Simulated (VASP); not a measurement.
**Cd4Ag2Hg: single point with PBE**

The system is Cd4Ag2Hg.

```
Hg Ag Cd
1.0
     0.00000    5.54873    0.00000
     5.54873    0.00000    0.00000
     2.77437    2.77437   -5.54829
Hg Ag Cd
1 2 4
Direct
  0.99727 0.99817 0.99862
  0.49908 0.49151 0.00090
  0.74751 0.24342 0.49888
  0.37748 0.40816 0.73398
  0.59727 0.09632 0.27294
  0.88575 0.86909 0.74489
  0.14242 0.63756 0.25112
```

```
Program                : VASP 6.6.1
Task                   : single point
Functional             : PBE
Potentials or basis    : VASP PAW PBE potentials, release 64 (Hg, Ag, Cd)
Cutoff                 : 400 eV
k mesh                 : 3 × 3 × 3
Occupations            : methfessel-paxton, width 0.15 eV
Spin                   : no spin polarisation
Dipole correction      : no
Further INCAR settings : ALGO = Normal; EDIFF = 1e-06; NBANDS = 50
```

- Pressure: 23.1 GPa
- Largest force: 3.594 eV/Å
- Band gap on the k mesh: zero (bands 41 and 42 overlap by 1.54 eV)

Forces on the atoms (eV/Å):
```
Hg   1.445  0.574  0.083
Ag  -0.056  0.857 -0.486
Ag   0.944  0.465  0.197
Cd   1.099 -1.893  2.294
Cd  -1.504 -2.340 -1.694
Cd  -2.646  0.568  2.365
Cd   0.717  1.769 -2.759
```

Stress tensor (GPa, compression positive):
```
23.42  0.37 -2.53
 0.37 23.66 -3.91
-2.53 -3.91 22.10
```

Levels at points of the mesh, in eV from the Fermi level:
```csv
k point,band 38,band 39,band 40,band 41,band 42,band 43,band 44,band 45
"(0.00, 0.00, 0.00)",-1.93,-1.38,-1.33,-1.24,0.19,0.21,0.81,0.84
```

Run time: 76 s on 1 thread of Intel(R) Xeon(R) Processor (Emerald Rapids), on a shared host, peak memory 0.27 GiB.

Caveat: the k points lie up to 0.42 Å⁻¹ apart, too coarse for converged energies and pressures of a metal; spin-orbit coupling is left out, which moves the levels of the heavy elements; forces of over 1 eV/Å act on the atoms, so gaps and moduli don't describe the material at rest.
